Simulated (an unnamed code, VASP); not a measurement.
GaP in VASP and in the unnamed code

File POSCAR:

```
GaP
1.0
   -0.0760030886      2.7311581774      2.7311581774
    2.7311581774     -0.0760030886      2.7311581774
    2.7311581774      2.7311581774     -0.0760030886
Ga P
1 1
Direct
   -0.0017104859     -0.0017104859     -0.0017104859
    0.2517104859      0.2517104859      0.2517104859
```

File INCAR.step1:

```
ALGO     = Normal         # electronic algorithm
EDIFF    = 1E-4           # SCF threshold, eV
ENCUT    = 520            # plane-wave cutoff, eV
GGA      = PE             # functional
GGA_COMPAT= F            
ISMEAR   = -1             # smearing method
LASPH    = T              # aspherical terms in the spheres
LCHARG   = F              # write CHGCAR
LNONCOLLINEAR= T              # non-collinear magnetism
LREAL    = F              # projectors in reciprocal space
LSORBIT  = T              # spin-orbit coupling
LWAVE    = T              # write WAVECAR
MAGMOM   = 0 0 0 0 0 0    # initial moments
NBANDS   = 30             # bands
NELM     = 150            # most SCF steps
PREC     = Accurate       # precision mode
SIGMA    = 0.02           # smearing width, eV
```

File INCAR.step2:

```
ALGO     = Normal         # electronic algorithm
EDIFF    = 1E-6           # SCF threshold, eV
ENCUT    = 520            # plane-wave cutoff, eV
GGA_COMPAT= F            
ISIF     = 2              # what is computed and relaxed
ISMEAR   = -1             # smearing method
ISTART   = 1            
LASPH    = T              # aspherical terms in the spheres
LCHARG   = F              # write CHGCAR
LMIXTAU  = T            
LNONCOLLINEAR= T              # non-collinear magnetism
LORBIT   = 11             # projections on sites
LORBMOM  = T            
LREAL    = F              # projectors in reciprocal space
LSORBIT  = T              # spin-orbit coupling
LWAVE    = F              # write WAVECAR
MAGMOM   = 0 0 0 0 0 0    # initial moments
METAGGA  = R2SCAN         # meta-GGA
NBANDS   = 30             # bands
NELM     = 150            # most SCF steps
PREC     = Accurate       # precision mode
SIGMA    = 0.02           # smearing width, eV
```

File KPOINTS:

```
k-points
0
Gamma
  8 8 8
```

Input for the unnamed code:

```yaml
crystal:
  lattice:
    - [-0.0760030886, 2.7311581774, 2.7311581774]
    - [2.7311581774, -0.0760030886, 2.7311581774]
    - [2.7311581774, 2.7311581774, -0.0760030886]
  atoms:
    - { symbol: Ga, position: [-0.0017104859, -0.0017104859, -0.0017104859] }
    - { symbol: P, position: [0.2517104859, 0.2517104859, 0.2517104859] }
kpoints:
  mp_grid: { grid: [8, 8, 8] }
  band_path:
    path:
      - [0.0, 0.0, 0.0]
      - [-0.5, -0.5, 0.0]
      - [-0.375, -0.375, 0.25]
      - [-0.375, 0.0, 0.375]
      - [0.0, 0.0, 0.5]
      - [-0.5, -0.25, 0.25]
      - [0.5, 0.5, 0.5]
    npoints: 1
hamiltonian:
  xc: r2scan
scf:
  occupations: { method: fermi_dirac, width: 0.02 }
  n_extra_bands: 8
magnetization:
  noncollinear: true
  spin_orbit: true
output:
  forces: true
  stress: true
  eigenvalues: true
```

Change from the starting cell: epitaxial_111 strain +3.0%.

Alike in both runs: task single point; functional r2SCAN; k mesh 8 × 8 × 8; occupations fermi-dirac, width 0.02 eV; non-collinear spin, spin-orbit coupling.

```csv
,VASP,unnamed code
version,VASP 6.6.1,unnamed code
potentials or method,"VASP PAW PBE potentials, release 64 (Ga_d, P)","plane waves, PAW"
plane-wave cutoff (eV),520,500
valence electrons in the cell,18,18
```

|  | VASP | unnamed code | unnamed code less VASP |
| --- | --- | --- | --- |
| pressure (GPa) | -3.7 | -3.7 | +0.06 |
| traceless stress, the component that is largest in VASP (GPa) | 1.84 | 1.83 | -0.003 |
| rms of the force components (eV/Å) | 0.005 | 0.003 | -0.0020 |
| net moment per atom (μB) | 0.00 | 0.00 | 0.000 |

VASP's potentials were made for PBE, not for r2SCAN. Atom by atom the forces differ by 0.002 eV/Å (rms over components). With one functional, cell and mesh, what is left measures potentials, basis and numerics.

How long it took:

- unnamed code: 9 s of wall time on 1 NVIDIA H100 GPU, with 2 threads of an AMD EPYC 7R13 (Zen 3).

Each time is that of a single run on a shared host, so it is rough. A run may also have computed things that aren't shown. The unnamed code was a development build. These times show the scale of the cost.
